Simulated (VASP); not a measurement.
Crystal: Mo.

```
Mo
1.0
     2.82523    0.00000    0.00000
    -1.41262    2.44672    0.00000
     0.00000    0.00000    4.57688
Mo
2
Cartesian
  0.0000 1.6311 1.1442
  1.4126 0.8156 3.4327
```

This isn't the form of Mo at room conditions, which is bcc.

| Quantity | Value |
| --- | --- |
| Program | VASP 6.6.1 |
| Task | relaxation of cell and atoms |
| Functional | PBE |
| Potentials or basis | VASP PAW PBE potentials, release 64 (Mo_sv) |
| Cutoff | 600 eV |
| k mesh | 15 × 15 × 8 |
| Occupations | fermi-dirac, width 0.08 eV |
| Spin | no spin polarisation |

At the start: pressure 3.2 GPa; volume 15.82 Å³/atom.

Where does the relaxation end?

Over 13 steps the energy falls by 32.9 meV/atom and the volume is 16.14 Å³/atom (+2.0 %); space group P6_3/mmc (No. 194, to 0.1 Å) before and after.

The path:
```
step  energy change (eV)  largest force (eV/Å)  pressure (GPa)  volume (Å³)
   1              0.0000                0.0000            3.23        31.64
   2              0.0087                0.0000           -7.01        33.12
   3             -0.0073                0.0000           -1.10        32.23
   4             -0.0270                0.0000           -1.72        32.36
   5             -0.0579                0.0000           -2.45        32.70
   6             -0.0611                0.0000           -2.49        32.58
   7             -0.0629                0.0000           -2.54        32.62
   8             -0.0326                0.0000            8.32        31.34
   9             -0.0655                0.0000           -0.33        32.34
  10             -0.0655                0.0000           -0.32        32.33
  11             -0.0655                0.0000           -0.28        32.33
  12             -0.0657                0.0000            0.14        32.25
  13             -0.0657                0.0000            0.02        32.27
```

Final structure:
```
Mo
1.0
     2.75942    0.00000    0.00000
    -1.37971    2.38973    0.00000
     0.00000    0.00000    4.89390
Mo
2
Direct
  0.33333 0.66667 0.25000
  0.66667 0.33333 0.75000
```

Time and hardware: the PBE cell relaxation behind this (2 atoms in its input) took 3.5 min on one MPI rank of Intel Xeon 8481C. Launch command: `mpirun -np 1 vasp_std > vasp.out`. The host was shared, so the time is rough.
